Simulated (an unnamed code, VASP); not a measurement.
**Tl: VASP beside the unnamed code**

The input POSCAR:

```
Tl
1.0
   -1.9330833518      1.9330833518      1.9330833518
    1.9330833518     -1.9330833518      1.9330833518
    1.9330833518      1.9330833518     -1.9330833518
Tl
1
Direct
    0.0000000000      0.0000000000      0.0000000000
```

The input INCAR.step1:

```
  PREC = Accurate
  ENCUT = 520
  ISMEAR = -1
  SIGMA = 0.1
  LREAL = False
  LASPH = True
  NELM = 80
  NBANDS = 12
  GGA = PE
  ALGO = Normal
  EDIFF = 1E-4
  LWAVE = True
  LCHARG = False
```

The input INCAR.step2:

```
  PREC = Accurate
  ENCUT = 520
  EDIFF = 1E-6
  ISMEAR = -1
  SIGMA = 0.1
  LREAL = False
  LASPH = True
  NELM = 80
  ALGO = Normal
  ISIF = 2
  LWAVE = False
  LCHARG = False
  METAGGA = R2SCAN
  LMIXTAU = True
  NBANDS = 12
  ISTART = 1
```

Contents of KPOINTS:

```
Automatic mesh
0
Gamma
  13 13 13
```

Input for the unnamed code:

```yaml
crystal:
  lattice:
    - [-1.9330833518, 1.9330833518, 1.9330833518]
    - [1.9330833518, -1.9330833518, 1.9330833518]
    - [1.9330833518, 1.9330833518, -1.9330833518]
  atoms:
    - { symbol: Tl, position: [0.0, 0.0, 0.0] }
hamiltonian:
  xc: r2scan
  pseudopotentials:
    kind: paw
    paw:
      Tl: "pseudopotentials/Tl.paw"
basis:
  ecutwfc: 500
  fft_grid_basis: typed
kpoints:
  mp_grid: { grid: [13, 13, 13], shift: [0, 0, 0] }
magnetization:
  spin_polarized: false
scf:
  occupations: { method: fermi_dirac, width: 0.1 }
  lower_state_search: "off"
output:
  stress: true
  write_density: true
  write_potential: true
  elf: true
  volumetric_format: npy
```

Alike in both runs: task single point; functional r2SCAN; k mesh 13 × 13 × 13; occupations fermi-dirac, width 0.1 eV; no spin polarisation.

```csv
,VASP,unnamed code
version,VASP 6.6.1,unnamed code
potentials or method,"VASP PAW PBE potentials, release 64 (Tl_d)","plane waves (500 eV) with PAW, scalar-relativistic"
plane-wave cutoff (eV),520,500
valence electrons in the cell,13,13
```

VASP gave:

| Property | Result |
| --- | --- |
| pressure (GPa) | 1.4 |

**Question.** Estimate the unnamed code's values.

**Answer.** Pressure (GPa): 1.5.

VASP's potentials were made for PBE, not for r2SCAN. With one functional, cell and mesh, what is left measures potentials, basis and numerics.

Spin-orbit coupling is off throughout.

Run times:

- unnamed code: 5.5 s of wall time on 1 thread of an Intel Xeon Platinum 8259CL (Skylake/Cascade Lake), started by `dft run input.yaml --threads 1 --pin off --max-ram 3584MiB --backend cpu --events-out ev --progress --plain --runs-dir out`.

Each time is that of a single run on a shared host, so it is rough. A run may also have computed things that aren't shown. The unnamed code was a development build. These times show the scale of the cost.
